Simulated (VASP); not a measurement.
# Al4C in VASP: a series of runs

Aim: see how the results for Al4C move with the level of theory and the settings. Levels: PBE, revPBE. Tasks: single point.

Program: VASP 6.6.1. These are calculated values, not measurements. Logs are shortened: lines on timing, memory, paths and dates and some standing lists are left out, and cuts for length are marked.

## Step 1: The cell of the first run

The cell holds a slab with vacuum, 5 atoms: a = 2.857 Å, b = 4.040 Å, c = 19.743 Å, α = 90.00°, β = 90.00°, γ = 90.00°.

## Step 2: Single point, PBE

Input file INCAR:

```
  ALGO = Normal
  DIPOL = 0.5 0.5 0.336
  EDIFF = 1E-6
  ENCUT = 520
  GGA = PE
  GGA_COMPAT = F
  IDIPOL = 3
  ISIF = 2
  ISMEAR = 0
  LASPH = T
  LCHARG = F
  LDIPOL = T
  LREAL = F
  LWAVE = F
  NBANDS = 16
  NELM = 120
  NELMDL = -8
  PREC = Accurate
  SIGMA = 0.1
```

Input file KPOINTS:

```
k-points
0
Gamma
  9 7 1
```

Input file POSCAR:

```
Al4C
1.0
    2.8567582919      0.0000000000      0.0000000000
    0.0000000000      4.0400663209      0.0000000000
    0.0000000000      0.0000000000     19.7432786534
Al C
4 1
Direct
    0.5000000000      0.5000000000      0.2026005949
    0.0000000000      0.0000000000      0.2749482111
    0.5000000000      0.5000000000      0.3495466412
    0.0000000000      0.0000000000      0.4175232897
    0.5000000000      0.3000000000      0.4377377606
```

Potentials or basis: VASP PAW PBE potentials, release 64 (Al, C).

On the command line:

```bash
$ cat potpaw_PBE.64/Al/POTCAR potpaw_PBE.64/C/POTCAR > POTCAR
$ mpirun -np 1 vasp_std > vasp.out
```

OUTCAR:

```text
EDIFF = 1E-6
   ENCUT = 520
   GGA = PE
   ISIF = 2
   ISMEAR = 0
   LASPH = T
   LREAL = F
   NELM = 120
   NELMDL = -8
   PREC = Accurate

 ion  position               nearest neighbor table
   1  0.500  0.500  0.203-   2 2.86   2 2.86   2 2.86   2 2.86   3 2.90
   2  0.000  0.000  0.275-   4 2.81   1 2.86   1 2.86   1 2.86   1 2.86   3 2.88   3 2.88   3 2.88
                             3 2.88
   3  0.500  0.500  0.350-   5 1.92   4 2.81   4 2.81   4 2.81   4 2.81   2 2.88   2 2.88   2 2.88
                             2 2.88   1 2.90
   4  0.000  0.000  0.418-   5 1.92   5 1.92   3 2.81   3 2.81   3 2.81   3 2.81   2 2.81
   5  0.500  0.300  0.438-   4 1.92   4 1.92   3 1.92

  LATTYP: Found a simple orthorhombic cell.
 ALAT       =     2.8567582919
 B/A-ratio  =     1.4142135624
 C/A-ratio  =     6.9110777448

  Lattice vectors:

 A1 = (   2.8567582919,   0.0000000000,   0.0000000000)
 A2 = (   0.0000000000,   4.0400663209,   0.0000000000)
 A3 = (   0.0000000000,   0.0000000000,  19.7432786534)

Analysis of symmetry for initial positions (statically):
=====================================================================
 Subroutine PRICEL returns:
 Original cell was already a primitive cell.

 Routine SETGRP: Setting up the symmetry group for a
 simple orthorhombic supercell.

 Subroutine GETGRP returns: Found  2 space group operations
 (whereof  2 operations were pure point group operations)
 out of a pool of  8 trial point group operations.

The static configuration has the point symmetry C_1h.

Analysis of symmetry for dynamics (positions and initial velocities):
=====================================================================
 Subroutine PRICEL returns:
 Original cell was already a primitive cell.

 Routine SETGRP: Setting up the symmetry group for a
 simple orthorhombic supercell.

 Subroutine GETGRP returns: Found  2 space group operations
 (whereof  2 operations were pure point group operations)
 out of a pool of  8 trial point group operations.

The dynamic configuration has the point symmetry C_1h.

 Subroutine INISYM returns: Found  2 space group operations
 (whereof  2 operations are pure point group operations),
 and found     1 'primitive' translations

----------------------------------------------------------------------------------------

                                     Primitive cell

  volume of cell :     227.8669

  direct lattice vectors                    reciprocal lattice vectors
     2.856758292  0.000000000  0.000000000     0.350047116  0.000000000  0.000000000
     0.000000000  4.040066321  0.000000000     0.000000000  0.247520689  0.000000000
     0.000000000  0.000000000 19.743278653     0.000000000  0.000000000  0.050650149

  length of vectors
     2.856758292  4.040066321 19.743278653     0.350047116  0.247520689  0.050650149

  position of ions in fractional coordinates (direct lattice)
     0.500000000  0.500000000  0.202600595
     0.000000000  0.000000000  0.274948211
     0.500000000  0.500000000  0.349546641
     0.000000000  0.000000000  0.417523290
     0.500000000  0.300000000  0.437737761

  ion indices of the primitive-cell ions
   primitive index   ion index
                 1           1
                 2           2
                 3           3
                 4           4
                 5           5

----------------------------------------------------------------------------------------

 KPOINTS: k-points

Automatic generation of k-mesh.
 Grid dimensions read from file:
 generate k-points for:    9    7    1

 Generating k-lattice:

  Cartesian coordinates                     Fractional coordinates (reciprocal lattice)
     0.038894124  0.000000000  0.000000000     0.111111111  0.000000000  0.000000000
     0.000000000  0.035360098  0.000000000     0.000000000  0.142857143  0.000000000
     0.000000000  0.000000000  0.050650149     0.000000000  0.000000000  1.000000000

  Length of vectors
     0.038894124  0.035360098  0.050650149

  Shift w.r.t. Gamma in fractional coordinates (k-lattice)
     0.000000000  0.000000000  0.000000000

 Subroutine IBZKPT returns following result:
 ===========================================

 Found     20 irreducible k-points:

 Following reciprocal coordinates:
            Coordinates               Weight
  0.000000  0.000000  0.000000      1.000000
  0.111111  0.000000  0.000000      2.000000
  0.222222  0.000000  0.000000      2.000000
  0.333333  0.000000  0.000000      2.000000
  0.444444  0.000000  0.000000      2.000000
  0.000000  0.142857  0.000000      2.000000
[... 12 lines left out ...]
  0.333333  0.428571  0.000000      4.000000
  0.444444  0.428571  0.000000      4.000000
   k-points           NKPTS =     20   k-points in BZ     NKDIM =     20   number of bands    NBANDS=     16
   number of dos      NEDOS =    301   number of ions     NIONS =      5
   total plane-waves  NPLWV = 108000
   dimension x,y,z NGX =    24 NGY =   30 NGZ =  150
   dimension x,y,z NGXF=    48 NGYF=   60 NGZF=  300
   ions per type =               4   1
   NGX,Y,Z   is equivalent  to a cutoff of  13.97, 12.34, 12.63 a.u.
   NGXF,Y,Z  is equivalent  to a cutoff of  27.93, 24.69, 25.26 a.u.
 SYSTEM =  unknown system
   PREC   = accura    normal or accurate (medium, high low for compatibility)
   ISTART =      0    job   : 0-new  1-cont  2-samecut
   ICHARG =      2    charge: 1-file 2-atom 10-const
   ISPIN  =      1    spin polarized calculation?
   LNONCOLLINEAR =      F non collinear calculations
   LSORBIT =      F    spin-orbit coupling
   LASPH  =      T    aspherical Exc in radial PAW
   ENCUT  =  520.0 eV  38.22 Ry    6.18 a.u.   5.31  7.51 36.71*2*pi/ulx,y,z
   NELM   =    120;   NELMIN=  2; NELMDL= -8     # of ELM steps
   EDIFF  = 0.1E-05   stopping-criterion for ELM
   LREAL  =      F    real-space projection
   EDIFFG = 0.1E-04   stopping-criterion for IOM
   NSW    =      0    number of steps for IOM
   IBRION =     -1    ionic relax: 0-MD 1-quasi-New 2-CG
   NFREE  =      0    steps in history (QN), initial steepest desc. (CG)
   ISIF   =      2    stress and relaxation
   ISYM   =      2    0-nonsym 1-usesym 2-fastsym
   POTIM  = 0.5000    time-step for ionic-motion
   TEBEG  =    0.0;   TEEND  =   0.0 temperature during run
   PSTRESS=    0.0 pullay stress
   NELECT =      16.0000    total number of electrons
   NUPDOWN=      -1.0000    fix difference up-down
   EMIN   =  10.00;   EMAX   =-10.00  energy-range for DOS
   EFERMI =   0.00;   METHOD = LEGACY
   ISMEAR =     0;   SIGMA  =   0.10  broadening in eV -4-tet -1-fermi 0-gaus
   EFERMI_NEDOS =   21; number of points for ismear=-14 and -15
   IALGO  =     38    algorithm
   IMIX   =      4    mixing-type and parameters
     AMIX     =   0.40;   BMIX     =  1.00
     AMIX_MAG =   1.60;   BMIX_MAG =  1.00
  volume/ion in A,a.u.               =      45.57       307.54
  Fermi-wavevector in a.u.,A,eV,Ry     =   0.675390  1.276301  6.206314  0.456151
  Thomas-Fermi vector in A             =   1.752391
   LORBIT       =      0    0 simple, 1 ext, 2 COOP (PROOUT), +10 PAW based schemes
   GGA     = PE    functional components
   LHFCALC =     F    Hartree Fock is set to
   AEXX    =    0.0000 exact exchange contribution
   IVDW    =     0    specifies the selected vdW correction
   LEPSILON=     F    determine dielectric tensor
   LRPA    =     F    only Hartree local field effects (RPA)
 non-spin polarized calculation
 Gauss-broadening in eV      SIGMA  =   0.10
  energy-cutoff  :      520.00
  volume of cell :      227.87
 maximum number of plane-waves:      6163
 NGX is ok and might be reduce to    24
   NGX = 11   NGY = 15   NGZ = 73

 dipolmoment           0.000000      0.000000     -0.008344 electrons x Angstroem

 number of electron      16.0000000 magnetization

 dipolmoment           0.000000      0.000000      0.095213 electrons x Angstroem

 Free energy of the ion-electron system (eV)
  ---------------------------------------------------
  ext. energy  EPLUGINS =         0.00000000
  ---------------------------------------------------
  free energy    TOTEN  =       -20.36223906 eV

  energy without entropy =      -20.34648411  energy(sigma->0) =      -20.35436159

 E-fermi :  -0.6361     XC(G=0):  -4.1949

 val. band max:       -0.6555037356   @ k =   0.4444   0.1429   0.0000
 cond. band min:      -0.6046304404   @ k =   0.3333   0.4286   0.0000
 fundamental gap:      0.0508732953
 Fermi energy:        -0.6361449139

 k-point     1 :       0.0000    0.0000    0.0000
  band No.  band energies     occupation
      1     -12.9570      2.00000
      2     -10.1170      2.00000
      3      -6.8935      2.00000
      4      -3.8753      2.00000
      5      -3.4819      2.00000
      6      -3.0906      2.00000
[... 8 lines left out ...]
     15       4.1531      0.00000
     16       5.2145      0.00000

 k-point     2 :       0.1111    0.0000    0.0000
  band No.  band energies     occupation
      1     -12.7797      2.00000
      2      -9.9068      2.00000
      3      -6.6952      2.00000
      4      -3.7110      2.00000
      5      -3.3031      2.00000
      6      -2.9205      2.00000
[... 8 lines left out ...]
     15       4.3214      0.00000
     16       4.5206      0.00000

 k-point     3 :       0.2222    0.0000    0.0000
  band No.  band energies     occupation
      1     -12.2672      2.00000
      2      -9.2823      2.00000
      3      -6.1243      2.00000
      4      -3.2745      2.00000
      5      -3.1566      2.00000
      6      -2.4266      2.00000
[... 8 lines left out ...]
     15       4.3308      0.00000
     16       4.8180      0.00000
[... 286 lines left out ...]
 k-point    19 :       0.3333    0.4286    0.0000
  band No.  band energies     occupation
      1     -11.0145      2.00000
      2      -7.0856      2.00000
      3      -6.0447      2.00000
      4      -4.9486      2.00000
      5      -4.2566      2.00000
      6      -3.1419      2.00000
[... 8 lines left out ...]
     15       4.1141      0.00000
     16       5.3583      0.00000

 k-point    20 :       0.4444    0.4286    0.0000
  band No.  band energies     occupation
      1     -10.4039      2.00000
      2      -5.9498      2.00000
      3      -5.3482      2.00000
      4      -4.5571      2.00000
      5      -3.8653      2.00000
      6      -3.3185      2.00000
[... 8 lines left out ...]
     15       4.1611      0.00000
     16       5.1305      0.00000

------------------------ aborting loop because EDIFF is reached ----------------------------------------

 vacuum level on the upper side and lower side of the slab       (xc-potential included)         0.624        -0.829

  FORCE on cell =-STRESS in cart. coord.  units (eV):
  Direction    XX          YY          ZZ          XY          YZ          ZX
  --------------------------------------------------------------------------------------
  -------------------------------------------------------------------------------------
  Total        3.1760734     -0.5999461      0.2206371      0.0000000      0.6873510      0.0000000
  in kB       22.3316004     -4.2183396      1.5513427      0.0000000      4.8329011      0.0000000
  external PRESSURE =       6.5548679 kB  Pullay stress =       0.0000000 kB

 VOLUME and BASIS-vectors are now :
 -----------------------------------------------------------------------------
  energy-cutoff  :      520.00
  volume of cell :      227.87
      direct lattice vectors                 reciprocal lattice vectors
     2.856758292  0.000000000  0.000000000     0.350047116  0.000000000  0.000000000
     0.000000000  4.040066321  0.000000000     0.000000000  0.247520689  0.000000000
     0.000000000  0.000000000 19.743278653     0.000000000  0.000000000  0.050650149

 POSITION                                       TOTAL-FORCE (eV/Angst)
 -----------------------------------------------------------------------------------
      1.42838      2.02003      4.00000         0.000000     -0.021959      0.392685
      0.00000      0.00000      5.42838         0.000000     -0.366272     -0.322613
      1.42838      2.02003      6.90120         0.000000      0.425675     -0.720982
      0.00000      0.00000      8.24328         0.000000     -0.374999      0.611800
      1.42838      1.21202      8.64238         0.000000      0.337554      0.039109
 -----------------------------------------------------------------------------------
    total drift:                                0.000000     -0.000083     -0.000008

  FREE ENERGIE OF THE ION-ELECTRON SYSTEM (eV)
  ---------------------------------------------------
  free  energy   TOTEN  =       -20.3622390607 eV

  energy  without entropy=      -20.3464841126  energy(sigma->0) =      -20.35436159

 vacuum level on the upper side and lower side of the slab         4.647         3.086
```

Run time: 74 s. Hardware: 1 thread of Intel Xeon 6975P-C (Granite Rapids), shared host; peak memory 0.33 GiB.

Results:

```
Free energy            : -20.3622 eV
Largest force          : 0.837 eV/Å
Band gap on the k mesh : zero (band 8 reaches -0.15 eV, above the bottom of band 9 at -1.52 eV)
```

Forces on the atoms (eV/Å):
```
Al   0.000 -0.022  0.393
Al   0.000 -0.366 -0.323
Al   0.000  0.426 -0.721
Al   0.000 -0.375  0.612
C    0.000  0.338  0.039
```

## Step 3: Single point, revPBE

Input file INCAR:

```
SYSTEM = Al4C
PREC = Accurate ; ENCUT = 520
EDIFF = 1E-6 ; ISMEAR = 0
SIGMA = 0.1 ; LREAL = .FALSE.
LASPH = .TRUE. ; NELM = 120
ALGO = Normal ; ISIF = 2
LWAVE = .FALSE. ; LCHARG = .FALSE.
LDIPOL = .TRUE. ; IDIPOL = 3
DIPOL = 0.5 0.5 0.338 ; GGA = RE
NBANDS = 16 ; GGA_COMPAT = .FALSE.
NELMDL = -8
```

Input file KPOINTS:

```
Automatic mesh
0
G
  9 7 1
  0 0 0
```

POSCAR, as its differences from that of step 2:

```diff
@@ -12,2 +12,2 @@
     0.0000000000      0.0000000000      0.4175232897
-    0.5000000000      0.3000000000      0.4377377606
+    0.5000000000      0.4000000000      0.4453621280
```

Potentials or basis: VASP PAW PBE potentials, release 64 (Al, C).

On the command line:

```bash
$ cat potpaw_PBE.64/Al/POTCAR potpaw_PBE.64/C/POTCAR > POTCAR
$ mpirun -np 1 vasp_std > vasp.out
```

Run time: 75 s. Hardware: 1 thread of Intel Xeon 6975P-C (Granite Rapids), shared host; peak memory 0.34 GiB.

Results (log left out):

| Property | Result |
| --- | --- |
| Free energy | -19.1381 eV |
| Largest force | 1.608 eV/Å |
| Band gap on the k mesh | zero (band 8 reaches 0.01 eV, above the bottom of band 9 at -1.27 eV) |

Forces on the atoms (eV/Å):
```
Al   0.000 -0.015  0.330
Al   0.000 -0.251 -0.131
Al   0.000  0.457 -1.542
Al   0.000  0.813  1.344
C    0.000 -1.004 -0.001
```

Levels at points of the mesh, in eV from the Fermi level:
```
           k point  band 5  band 6  band 7  band 8  band 9  band 10  band 11  band 12
(0.00, 0.00, 0.00)   -2.90   -2.62   -1.16   -0.15    0.38     1.36     2.01     3.07
```

Caveat: the PAW data sets were made with another functional, which shifts forces and pressure a little.
